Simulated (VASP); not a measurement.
Write the native input for VASP 6.6.1 that does the following.

| Property | Result |
| --- | --- |
| Task | single point |
| Functional | PBE |
| Potentials or basis | VASP PAW PBE potentials, release 64 (Sn_d, O) |
| Cutoff | 520 eV |
| k mesh | 11 × 11 × 11 |
| Occupations | fermi-dirac, width 0.0612256 eV |
| Spin | no spin polarisation |
| Dipole correction | no |
| Further INCAR settings | ALGO = Normal; EDIFF = 1e-06; NBANDS = 57 |

The structure of Sn2O3 lies in POSCAR:

```
Sn2O3
1.0
    5.1463071607      0.0000000000      0.0000000000
    0.0000000000      5.1463071607      0.0000000000
    0.0000000000      0.0000000000      5.1463071607
Sn O
4 6
Direct
    0.2500000000      0.2500000000      0.2500000000
    0.7500000000      0.7500000000      0.2500000000
    0.7500000000      0.2500000000      0.7500000000
    0.2500000000      0.7500000000      0.7500000000
    0.5000000000      0.0000000000      0.0000000000
    0.0000000000      0.5000000000      0.0000000000
    0.0000000000      0.0000000000      0.5000000000
    0.5000000000      0.5000000000      0.0000000000
    0.5000000000      0.0000000000      0.5000000000
    0.0000000000      0.5000000000      0.5000000000
```

The input as run:

INCAR

```
PREC = Accurate
ENCUT = 520
EDIFF = 1E-6
ISMEAR = -1
SIGMA = 0.06122561905347299
LREAL = F
LASPH = T
NELM = 100
ALGO = Normal
ISIF = 2
LWAVE = F
LCHARG = F
GGA = PE
NBANDS = 57
```

KPOINTS

```
Automatic mesh
0
Gamma
  11 11 11
```

Potentials or basis: VASP PAW PBE potentials, release 64 (Sn_d, O).

The run is started by

```sh
$ cat potpaw_PBE.64/Sn_d/POTCAR potpaw_PBE.64/O/POTCAR > POTCAR
$ mpirun -np 1 vasp_std > vasp.out
```

It gave:

```yaml
Pressure: 8.0 GPa
Band_gap_on_the_k_mesh: zero (bands 46 and 47 overlap by 0.28 eV)
```

Caveat: the cell stands under pressure; semilocal functionals underestimate gaps, and a narrow one can read as zero; spin-orbit coupling is left out, which moves the levels of the heavy elements.

Wall time 9.5 min on 1 thread of Intel Xeon 8481C (shared host), peak memory 0.45 GiB.
